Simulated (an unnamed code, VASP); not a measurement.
One calculation of SiGe3, two programs

```
Si Ge
1.0
     2.95373    0.00000    0.00000
     0.00000    2.95373    0.00000
     0.00000    0.00000    8.57042
Si Ge
1 3
Direct
  0.50000 0.50000 0.50000
  0.00000 0.00000 0.72100
  0.50000 0.50000 0.00000
  0.00000 0.00000 0.27900
```

Alike in both runs: task relaxation of cell and atoms; functional PBE; k mesh 16 × 16 × 6; occupations gaussian, width 0.1 eV; no spin polarisation.

|  | VASP | unnamed code |
| --- | --- | --- |
| version | VASP 6.6.1 | unnamed code |
| potentials or method | VASP PAW PBE potentials, release 64 (Si, Ge_d) | scalar-relativistic, plane waves, PAW |
| plane-wave cutoff (eV) | 600 | 420 |
| valence electrons in the cell | 46 | 46 |

The unnamed code gave:

```
gap on the k mesh at the Fermi level, each at its own relaxed structure (eV)  : none
relaxed volume (Å³/atom)                                                      : 18.43
relaxed length of the cell vector where the two differ most in proportion (Å) : 8.617
```

Question: Which values does VASP return?

Answer: gap on the k mesh at the Fermi level, each at its own relaxed structure (eV): none; relaxed volume (Å³/atom): 18.46; relaxed length of the cell vector where the two differ most in proportion (Å): 8.437.

A gap of «none» marks a metal or a gap that the smearing closes.

Noted on VASP's run: too few bands were computed for a metal, which touches its energy and stress.

Time and hardware:

- unnamed code: 154 s of wall time on 1 thread of an Intel Xeon at 2.7 GHz, started by `dft run input.yaml --threads 1 --pin off --max-ram 2560MiB --backend cpu --events-out ev --progress --plain --runs-dir out`.

Each time is that of a single run on a shared host, so it is rough. The unnamed code's time covers its whole relaxation, of 7 steps. The unnamed code was a development build. These times show the scale of the cost.
